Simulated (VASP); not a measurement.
# SiF4 in VASP: a series of runs

SiF4 is run at these levels: PBE+D3(BJ); tasks: single point, relaxation of the atoms.

Everything below comes from runs of VASP 6.6.1. Logs are shortened: lines on timing, memory, paths and dates and some standing lists are left out, and cuts for length are marked.

**1. The cell of the first run**

The cell holds a molecule in a box, 5 atoms: a = 11.000 Å, b = 11.500 Å, c = 12.000 Å, α = 90.00°, β = 90.00°, γ = 90.00°.

**2. Single point, PBE+D3(BJ)**

INCAR reads:

```
SYSTEM = SiF4
  PREC = Accurate
  ENCUT = 520
  EDIFF = 1E-6
  ISMEAR = 0
  SIGMA = 0.01
  LREAL = .False.
  LASPH = .True.
  NELM = 120
  ALGO = Normal
  ISIF = 2
  LWAVE = .False.
  LCHARG = .True.
  GGA = PE
  IVDW = 12
  LELF = .True.
  LVHAR = .True.
  NBANDS = 24
  GGA_COMPAT = .False.
  NELMDL = -8
```

KPOINTS reads:

```
regular mesh
0
Gamma
  1 1 1
  0 0 0
```

POSCAR reads:

```
SiF4
1.0
   11.0000000000      0.0000000000      0.0000000000
    0.0000000000     11.5000000000      0.0000000000
    0.0000000000      0.0000000000     12.0000000000
Si F
1 4
Direct
    0.5000000000      0.5000000000      0.5000000000
    0.5827456287      0.5791473822      0.5758528595
    0.4172543713      0.4208526178      0.5758528595
    0.4172543713      0.5791473822      0.4241471405
    0.5827456287      0.4208526178      0.4241471405
```

Potentials or basis: VASP PAW PBE potentials, release 64 (Si, F).

Started as:

```bash
$ cat potpaw_PBE.64/Si/POTCAR potpaw_PBE.64/F/POTCAR > POTCAR
$ mpirun -np 1 vasp_gam > vasp.out
```

OUTCAR:

```text
SYSTEM = SiF4
   PREC = Accurate
   ENCUT = 520
   EDIFF = 1E-6
   ISMEAR = 0
   LREAL = .False.
   LASPH = .True.
   NELM = 120
   ISIF = 2
   GGA = PE
   IVDW = 12
   NELMDL = -8
 IVDW          = 12

 ion  position               nearest neighbor table
   1  0.500  0.500  0.500-   2 1.58   3 1.58   4 1.58   5 1.58
   2  0.583  0.579  0.576-   1 1.58
   3  0.417  0.421  0.576-   1 1.58
   4  0.417  0.579  0.424-   1 1.58
   5  0.583  0.421  0.424-   1 1.58

  LATTYP: Found a simple orthorhombic cell.
 ALAT       =    11.0000000000
 B/A-ratio  =     1.0454545455
 C/A-ratio  =     1.0909090909

  Lattice vectors:

 A1 = (  11.0000000000,   0.0000000000,   0.0000000000)
 A2 = (   0.0000000000,  11.5000000000,   0.0000000000)
 A3 = (   0.0000000000,   0.0000000000,  12.0000000000)

Analysis of symmetry for initial positions (statically):
=====================================================================
 Subroutine PRICEL returns:
 Original cell was already a primitive cell.

 Routine SETGRP: Setting up the symmetry group for a
 simple orthorhombic supercell.

 Subroutine GETGRP returns: Found  4 space group operations
 (whereof  4 operations were pure point group operations)
 out of a pool of  8 trial point group operations.

The static configuration has the point symmetry D_2 .

Analysis of symmetry for dynamics (positions and initial velocities):
=====================================================================
 Subroutine PRICEL returns:
 Original cell was already a primitive cell.

 Routine SETGRP: Setting up the symmetry group for a
 simple orthorhombic supercell.

 Subroutine GETGRP returns: Found  4 space group operations
 (whereof  4 operations were pure point group operations)
 out of a pool of  8 trial point group operations.

The dynamic configuration has the point symmetry D_2 .

 Subroutine INISYM returns: Found  4 space group operations
 (whereof  4 operations are pure point group operations),
 and found     1 'primitive' translations

----------------------------------------------------------------------------------------

                                     Primitive cell

  volume of cell :    1518.0000

  direct lattice vectors                    reciprocal lattice vectors
    11.000000000  0.000000000  0.000000000     0.090909091  0.000000000  0.000000000
     0.000000000 11.500000000  0.000000000     0.000000000  0.086956522  0.000000000
[... 67 lines left out ...]
   EDIFF  = 0.1E-05   stopping-criterion for ELM
   LREAL  =      F    real-space projection
   EDIFFG = 0.1E-04   stopping-criterion for IOM
   NSW    =      0    number of steps for IOM
   IBRION =     -1    ionic relax: 0-MD 1-quasi-New 2-CG
   NFREE  =      0    steps in history (QN), initial steepest desc. (CG)
   ISIF   =      2    stress and relaxation
   ISYM   =      2    0-nonsym 1-usesym 2-fastsym
   POTIM  = 0.5000    time-step for ionic-motion
   TEBEG  =    0.0;   TEEND  =   0.0 temperature during run
   PSTRESS=    0.0 pullay stress
   NELECT =      32.0000    total number of electrons
   NUPDOWN=      -1.0000    fix difference up-down
   EMIN   =  10.00;   EMAX   =-10.00  energy-range for DOS
   EFERMI =   0.00;   METHOD = LEGACY
   ISMEAR =     0;   SIGMA  =   0.01  broadening in eV -4-tet -1-fermi 0-gaus
   EFERMI_NEDOS =   21; number of points for ismear=-14 and -15
   IALGO  =     38    algorithm
   IMIX   =      4    mixing-type and parameters
     AMIX     =   0.40;   BMIX     =  1.00
     AMIX_MAG =   1.60;   BMIX_MAG =  1.00
  volume/ion in A,a.u.               =     303.60      2048.79
  Fermi-wavevector in a.u.,A,eV,Ry     =   0.452239  0.854607  2.782659  0.204520
  Thomas-Fermi vector in A             =   1.433962
   LORBIT       =      0    0 simple, 1 ext, 2 COOP (PROOUT), +10 PAW based schemes
   GGA     = PE    functional components
   LHFCALC =     F    Hartree Fock is set to
   AEXX    =    0.0000 exact exchange contribution
   IVDW    =    12    specifies the selected vdW correction
   LEPSILON=     F    determine dielectric tensor
   LRPA    =     F    only Hartree local field effects (RPA)
 non-spin polarized calculation
 Gauss-broadening in eV      SIGMA  =   0.01
  energy-cutoff  :      520.00
  volume of cell :     1518.00
 maximum number of plane-waves:     20458
 NGX is ok and might be reduce to    84

 number of electron      32.0000006 magnetization

 Free energy of the ion-electron system (eV)
  ---------------------------------------------------
  ext. energy  EPLUGINS =         0.00000000
  ---------------------------------------------------
  free energy    TOTEN  =       -28.16505057 eV

  energy without entropy =      -28.16505057  energy(sigma->0) =      -28.16505057

 E-fermi : -10.3010     XC(G=0):  -0.7230

 val. band max:      -10.3622873921   @ k =   0.0000   0.0000   0.0000
 cond. band min:      -1.1435780927   @ k =   0.0000   0.0000   0.0000
 fundamental gap:      9.2187092993
 Fermi energy:       -10.3009570395

 k-point     1 :       0.0000    0.0000    0.0000
  band No.  band energies     occupation
      1     -31.4149      2.00000
      2     -30.5007      2.00000
      3     -30.5006      2.00000
      4     -30.5006      2.00000
      5     -14.8183      2.00000
      6     -12.9444      2.00000
[... 16 lines left out ...]
     23       1.2209      0.00000
     24       1.7527      0.00000

------------------------ aborting loop because EDIFF is reached ----------------------------------------

 Edisp (eV)   -0.06462

 E8    (eV) :    -0.0212

  FORCE on cell =-STRESS in cart. coord.  units (eV):
  Direction    XX          YY          ZZ          XY          YZ          ZX
  --------------------------------------------------------------------------------------
  -------------------------------------------------------------------------------------
  Total       0.33040     0.33088     0.32888     0.00000     0.00000     0.00000
  in kB       0.34872     0.34922     0.34711     0.00000     0.00000     0.00000
  external pressure =        0.35 kB  Pullay stress =        0.00 kB

 VOLUME and BASIS-vectors are now :
 -----------------------------------------------------------------------------
  energy-cutoff  :      520.00
  volume of cell :     1518.00
      direct lattice vectors                 reciprocal lattice vectors
    11.000000000  0.000000000  0.000000000     0.090909091  0.000000000  0.000000000
     0.000000000 11.500000000  0.000000000     0.000000000  0.086956522  0.000000000
     0.000000000  0.000000000 12.000000000     0.000000000  0.000000000  0.083333333

 POSITION                                       TOTAL-FORCE (eV/Angst)
 -----------------------------------------------------------------------------------
      5.50000      5.75000      6.00000         0.000000     -0.000000      0.000000
      6.41020      6.66019      6.91023         0.139844      0.139788      0.139519
      4.58980      4.83981      6.91023        -0.139844     -0.139788      0.139519
      4.58980      6.66019      5.08977        -0.139844      0.139788     -0.139519
      6.41020      4.83981      5.08977         0.139844     -0.139788     -0.139519
 -----------------------------------------------------------------------------------
    total drift:                               -0.000000     -0.000000     -0.000000

  FREE ENERGIE OF THE ION-ELECTRON SYSTEM (eV)
  ---------------------------------------------------
  free  energy   TOTEN  =       -28.2296713528 eV

  energy  without entropy=      -28.2296713528  energy(sigma->0) =      -28.22967135
```

It took 1.8 min on 1 thread of AMD EPYC 7R43 (Zen 3), shared host; peak memory 1.1 GiB.

What came out:

```
Free energy                     : -28.2297 eV
Largest force                   : 0.242 eV/Å
Gap between the frontier levels : 9.22 eV
Dispersion energy per atom      : -0.013 eV
```

Forces on the atoms (eV/Å):
```
Si   0.000  0.000  0.000
F    0.140  0.140  0.140
F   -0.140 -0.140  0.140
F   -0.140  0.140 -0.140
F    0.140 -0.140 -0.140
```

Levels at points of the mesh, in eV from the valence-band top:
```tsv
k point	band 12	band 13	band 14	band 15	band 16	band 17	band 18	band 19	band 20	band 21
(0.00, 0.00, 0.00)	-0.96	-0.96	0.00	0.00	0.00	9.22	10.84	11.00	11.05	11.11
```

**3. Relaxation of the atoms, PBE+D3(BJ)**

INCAR reads:

```
PREC     = Accurate       # precision mode
ENCUT    = 520            # plane-wave cutoff, eV
EDIFF    = 1E-7           # SCF threshold, eV
ISMEAR   = 0              # smearing method
SIGMA    = 0.01           # smearing width, eV
LREAL    = F              # projectors in reciprocal space
LASPH    = T              # aspherical terms in the spheres
NELM     = 120            # most SCF steps
ALGO     = Normal         # electronic algorithm
ISIF     = 2              # what is computed and relaxed
LWAVE    = F              # write WAVECAR
LCHARG   = F              # write CHGCAR
GGA      = PE             # functional
IVDW     = 12             # dispersion correction
IBRION   = 2              # ionic algorithm
NSW      = 60             # ionic steps
EDIFFG   = -0.01          # ionic threshold
GGA_COMPAT= F            
NELMIN   = 4            
NELMDL   = -8
```

KPOINTS reads:

```
regular mesh
0
Gamma
  1 1 1
```

POSCAR reads:

```
SiF4
1.0
   11.0000000000      0.0000000000      0.0000000000
    0.0000000000     11.5000000000      0.0000000000
    0.0000000000      0.0000000000     12.0000000000
Si F
1 4
Direct
    0.5000000000      0.5000000000      0.5000000000
    0.5829823636      0.5793744348      0.5760671667
    0.4170176364      0.4206255652      0.5760671667
    0.4170176364      0.5793744348      0.4239328333
    0.5829823636      0.4206255652      0.4239328333
```

Potentials or basis: VASP PAW PBE potentials, release 64 (Si, F).

Started as:

```bash
$ cat potpaw_PBE.64/Si/POTCAR potpaw_PBE.64/F/POTCAR > POTCAR
$ mpirun -np 1 vasp_gam > vasp.out
```

OUTCAR:

```text
PREC = Accurate
   ENCUT = 520
   EDIFF = 1E-7
   ISMEAR = 0
   LREAL = F
   LASPH = T
   NELM = 120
   ISIF = 2
   GGA = PE
   IVDW = 12
   IBRION = 2
   NSW = 60
   EDIFFG = -0.01
   NELMIN = 4
   NELMDL = -8
 IVDW          = 12

 ion  position               nearest neighbor table
   1  0.500  0.500  0.500-   2 1.58   3 1.58   4 1.58   5 1.58
   2  0.583  0.579  0.576-   1 1.58
   3  0.417  0.421  0.576-   1 1.58
   4  0.417  0.579  0.424-   1 1.58
   5  0.583  0.421  0.424-   1 1.58

  LATTYP: Found a simple orthorhombic cell.
 ALAT       =    11.0000000000
 B/A-ratio  =     1.0454545455
 C/A-ratio  =     1.0909090909

  Lattice vectors:

 A1 = (  11.0000000000,   0.0000000000,   0.0000000000)
 A2 = (   0.0000000000,  11.5000000000,   0.0000000000)
 A3 = (   0.0000000000,   0.0000000000,  12.0000000000)

Analysis of symmetry for initial positions (statically):
=====================================================================
 Subroutine PRICEL returns:
 Original cell was already a primitive cell.

 Routine SETGRP: Setting up the symmetry group for a
 simple orthorhombic supercell.

 Subroutine GETGRP returns: Found  4 space group operations
 (whereof  4 operations were pure point group operations)
 out of a pool of  8 trial point group operations.

The static configuration has the point symmetry D_2 .

Analysis of symmetry for dynamics (positions and initial velocities):
=====================================================================
 Subroutine PRICEL returns:
 Original cell was already a primitive cell.

 Routine SETGRP: Setting up the symmetry group for a
 simple orthorhombic supercell.

 Subroutine GETGRP returns: Found  4 space group operations
 (whereof  4 operations were pure point group operations)
 out of a pool of  8 trial point group operations.

The dynamic configuration has the point symmetry D_2 .

[... 72 lines left out ...]
   ISTART =      0    job   : 0-new  1-cont  2-samecut
   ICHARG =      2    charge: 1-file 2-atom 10-const
   ISPIN  =      1    spin polarized calculation?
   LNONCOLLINEAR =      F non collinear calculations
   LSORBIT =      F    spin-orbit coupling
   LASPH  =      T    aspherical Exc in radial PAW
   ENCUT  =  520.0 eV  38.22 Ry    6.18 a.u.  20.45 21.38 22.31*2*pi/ulx,y,z
   NELM   =    120;   NELMIN=  4; NELMDL= -8     # of ELM steps
   EDIFF  = 0.1E-06   stopping-criterion for ELM
   LREAL  =      F    real-space projection
   EDIFFG = -.1E-01   stopping-criterion for IOM
   NSW    =     60    number of steps for IOM
   IBRION =      2    ionic relax: 0-MD 1-quasi-New 2-CG
   NFREE  =      1    steps in history (QN), initial steepest desc. (CG)
   ISIF   =      2    stress and relaxation
   ISYM   =      2    0-nonsym 1-usesym 2-fastsym
   POTIM  = 0.5000    time-step for ionic-motion
   TEBEG  =    0.0;   TEEND  =   0.0 temperature during run
   PSTRESS=    0.0 pullay stress
   NELECT =      32.0000    total number of electrons
   NUPDOWN=      -1.0000    fix difference up-down
   EMIN   =  10.00;   EMAX   =-10.00  energy-range for DOS
   EFERMI =   0.00;   METHOD = LEGACY
   ISMEAR =     0;   SIGMA  =   0.01  broadening in eV -4-tet -1-fermi 0-gaus
   EFERMI_NEDOS =   21; number of points for ismear=-14 and -15
   IALGO  =     38    algorithm
   IMIX   =      4    mixing-type and parameters
     AMIX     =   0.40;   BMIX     =  1.00
     AMIX_MAG =   1.60;   BMIX_MAG =  1.00
  volume/ion in A,a.u.               =     303.60      2048.79
  Fermi-wavevector in a.u.,A,eV,Ry     =   0.452239  0.854607  2.782659  0.204520
  Thomas-Fermi vector in A             =   1.433962
   LORBIT       =      0    0 simple, 1 ext, 2 COOP (PROOUT), +10 PAW based schemes
   GGA     = PE    functional components
   LHFCALC =     F    Hartree Fock is set to
   AEXX    =    0.0000 exact exchange contribution
   IVDW    =    12    specifies the selected vdW correction
   LEPSILON=     F    determine dielectric tensor
   LRPA    =     F    only Hartree local field effects (RPA)
 conjugate gradient relaxation of ions
 non-spin polarized calculation
 Gauss-broadening in eV      SIGMA  =   0.01
  energy-cutoff  :      520.00
  volume of cell :     1518.00
 maximum number of plane-waves:     20458
 NGX is ok and might be reduce to    84

--------------------------------------- Ionic step        1  -------------------------------------------

 number of electron      31.9999995 magnetization

 Free energy of the ion-electron system (eV)
  ---------------------------------------------------
  ext. energy  EPLUGINS =         0.00000000
  ---------------------------------------------------
  free energy    TOTEN  =       -28.16784664 eV

  energy without entropy =      -28.16784664  energy(sigma->0) =      -28.16784664

------------------------ aborting loop because EDIFF is reached ----------------------------------------

 Edisp (eV)   -0.06455

 E8    (eV) :    -0.0212
[... 77 lines left out ...]
--------------------------------------- Ionic step        3  -------------------------------------------

 number of electron      31.9999992 magnetization

 Free energy of the ion-electron system (eV)
  ---------------------------------------------------
  ext. energy  EPLUGINS =         0.00000000
  ---------------------------------------------------
  free energy    TOTEN  =       -28.16806914 eV

  energy without entropy =      -28.16806914  energy(sigma->0) =      -28.16806914

 E-fermi : -10.2647     XC(G=0):  -0.7241

 val. band max:      -10.3587824000   @ k =   0.0000   0.0000   0.0000
 cond. band min:      -1.1947611491   @ k =   0.0000   0.0000   0.0000
 fundamental gap:      9.1640212509
 Fermi energy:       -10.2647064438

 k-point     1 :       0.0000    0.0000    0.0000
  band No.  band energies     occupation
      1     -31.3733      2.00000
      2     -30.4772      2.00000
      3     -30.4772      2.00000
      4     -30.4772      2.00000
      5     -14.8220      2.00000
      6     -12.9300      2.00000
[... 48 lines left out ...]
  FREE ENERGIE OF THE ION-ELECTRON SYSTEM (eV)
  ---------------------------------------------------
  free  energy   TOTEN  =       -28.2325920493 eV

  energy  without entropy=      -28.2325920493  energy(sigma->0) =      -28.23259205

 reached required accuracy - stopping structural energy minimisation
```

CONTCAR:

```text
SiF4
   1.00000000000000
    11.0000000000000000    0.0000000000000000    0.0000000000000000
     0.0000000000000000   11.5000000000000000    0.0000000000000000
     0.0000000000000000    0.0000000000000000   12.0000000000000000
  Si              F
     1     4
Direct
     0.5000000000000000    0.5000000000000000    0.5000000000000000
     0.5830656109725401    0.5794535076171676    0.5761424193457687
     0.4169343890274599    0.4205464923828324    0.5761424193457687
     0.4169343890274599    0.5794535076171676    0.4238575806542312
     0.5830656109725401    0.4205464923828324    0.4238575806542312

  0.00000000E+00  0.00000000E+00  0.00000000E+00
  0.00000000E+00  0.00000000E+00  0.00000000E+00
  0.00000000E+00  0.00000000E+00  0.00000000E+00
  0.00000000E+00  0.00000000E+00  0.00000000E+00
  0.00000000E+00  0.00000000E+00  0.00000000E+00
```

Wall time 3.1 min (1 thread of AMD EPYC 7R43 (Zen 3), shared host); peak memory 1.3 GiB.

Results:

```
Free energy                     : -28.2326 eV
Energy gained by relaxing       : 0.0 meV/atom
Ionic steps                     : 3
Gap between the frontier levels : 9.16 eV
Dispersion energy per atom      : -0.013 eV
```

Step by step:
```tsv
step	energy change (eV)	largest force (eV/Å)	pressure (GPa)
1	0.0000	0.0627	0.00
2	0.0000	0.0553	-0.03
3	-0.0002	0.0010	-0.02
```

Final structure:
```cif
data_structure
_symmetry_space_group_name_H-M 'P 1'
_symmetry_Int_Tables_number 1
_cell_length_a 11.0000
_cell_length_b 11.5000
_cell_length_c 12.0000
_cell_angle_alpha 90.000
_cell_angle_beta 90.000
_cell_angle_gamma 90.000
_cell_volume 1518.00
loop_
_atom_site_label
_atom_site_type_symbol
_atom_site_fract_x
_atom_site_fract_y
_atom_site_fract_z
_atom_site_occupancy
Si1 Si 0.50000 0.50000 0.50000 1
F1 F 0.58307 0.57945 0.57614 1
F2 F 0.41693 0.42055 0.57614 1
F3 F 0.41693 0.57945 0.42386 1
F4 F 0.58307 0.42055 0.42386 1
```
